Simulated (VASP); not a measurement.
Runs of VASP 6.6.1 on Pb. The structure is that of space group Fm-3m (No. 225), or close to it. The cells are those of the table. 

| cell | k mesh | gap on the mesh (eV) | pressure (GPa) |
| --- | --- | --- | --- |
| a = 3.293 Å, angles 60.0°, 1 atom | 20 × 20 × 20 | none | 12.4 |
| a = 3.235 Å, angles 60.0°, 1 atom | 22 × 22 × 22 | none | 18.6 |
| a = 3.425 Å, angles 60.0°, 1 atom | 22 × 22 × 22 | none | 2.9 |
| a = 3.353 Å, angles 60.0°, 1 atom | 22 × 22 × 22 | none | 7.4 |
| a = 3.187 Å, angles 60.0°, 1 atom | 22 × 22 × 22 | none | (a) |
| a = 3.293 Å, angles 60.0°, 1 atom | 22 × 22 × 22 | none | 12.4 |

Alike in all rows: task single point; level PBEsol; potentials or basis VASP PAW PBE potentials, release 64 (Pb_d); no spin polarisation; cutoff (eV) 500; smearing gaussian 0.1 eV.

Problem. Fill in the values left out.

Solution. (a) 24.9.

Caveats: the PAW data sets were made with another functional, which shifts forces and pressure a little; spin-orbit coupling is left out, which moves the levels of the heavy elements; the cell stands under pressure (at least some runs).

A k mesh can miss the band edges, and the runs leave out spin-orbit coupling on Pb.

A gap of «none» marks levels without a gap at the run's occupations.

Run times: 6 timed runs behind this (PBEsol single point) needed 71 s to 2.6 min of wall time each (median 84 s), on one MPI rank of Intel Xeon 8259CL. Launch command: `mpirun -np 1 vasp_std > vasp.out`. The hosts were shared with other jobs.
